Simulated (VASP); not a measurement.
Runs of VASP 6.6.1 on CaScB2. The structure is that of space group P4/mmm (No. 123), or close to it. The cells are those of the table. 

```tsv
task	spin	cell	cutoff (eV)	gap on the mesh (eV)	pressure (GPa)
single point	off	a = 4.501, b = 4.501, c = 3.182 Å, 4 atoms	520	none	(a)
single point	off	a = 4.362, b = 4.362, c = 3.138 Å, 4 atoms	520	none	0.2
single point	collinear	a = 4.362, b = 4.362, c = 3.138 Å, 4 atoms	520	none	0.1
relaxation of cell and atoms	off	relaxed from a = 4.501, b = 4.501, c = 3.182 Å, 4 atoms	600	none	-0.1
```

Alike in all rows: level PBE; potentials or basis VASP PAW PBE potentials, release 64 (Ca_sv, Sc_sv, B); k mesh 4 × 4 × 6; smearing gaussian 0.1 eV.

Problem. Estimate the missing entries.

Solution. (a) -5.5.

Caveats: some runs use coarse meshes; an odd number of electrons without spin polarisation forces a metal (at least some runs); a magnetic or distorted state may lie lower (at least some runs); the cell stands under tension (at least some runs).

A gap of «none» marks levels without a gap at the run's occupations.

Wall-clock times with 4 atoms in the input: PBE single point (3 runs), 22 to 56 s each; PBE cell relaxation, 1.9 min. They ran on one MPI rank of AMD EPYC 7R13 (Zen 3). Launch command: `mpirun -np 1 vasp_std > vasp.out`. The times give a sense of scale, and aren't a controlled comparison. The hosts were shared with other jobs, which can slow a run.
